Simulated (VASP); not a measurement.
Set up this calculation in VASP 6.6.1, as the native input.

| Item | Value |
| --- | --- |
| Task | single point |
| Functional | PBE |
| Dispersion | D3(BJ) |
| Potentials or basis | VASP PAW PBE potentials, release 64 (Be) |
| Cutoff | 600 eV |
| k mesh | 9 × 9 × 6 |
| Occupations | gaussian, width 0.1 eV |
| Spin | no spin polarisation |
| Dipole correction | no |
| Further INCAR settings | ALGO = Normal; EDIFF = 1e-06; NBANDS = 9 |

The structure of Be lies in POSCAR:

```
Be
1.0
    2.2647826536      0.0000000000      0.0000000000
   -1.1323913268      1.9613593121      0.0000000000
    0.0000000000      0.0000000000      3.5741024600
Be
2
Direct
    0.3333333300      0.6666666700      0.7500000000
    0.6666666700      0.3333333300      0.2500000000
```

These files were run (other wordings do the same):

INCAR

```
  PREC = Accurate
  ENCUT = 600
  EDIFF = 1E-6
  ISMEAR = 0
  SIGMA = 0.1
  LREAL = F
  LASPH = T
  NELM = 120
  ALGO = Normal
  ISIF = 2
  LWAVE = F
  LCHARG = F
  GGA = PE
  IVDW = 12
  NBANDS = 9
  GGA_COMPAT = F
```

KPOINTS

```
regular mesh
0
Gamma
  9 9 6
```

Potentials or basis: VASP PAW PBE potentials, release 64 (Be).

The run is started by

```console
$ cat potpaw_PBE.64/Be/POTCAR > POTCAR
$ mpirun -np 1 vasp_std > vasp.out
```

Results of the run:

```yaml
Pressure: -7.8 GPa
Band_gap_on_the_k_mesh: zero (bands 2 and 3 overlap by 2.12 eV)
Dispersion_energy_per_atom: -0.354 eV
```

Caveat: the cell stands under tension.

Wall time 5.2 s on 1 thread of Intel Xeon 8481C, with other jobs on the host, peak memory 0.14 GiB.
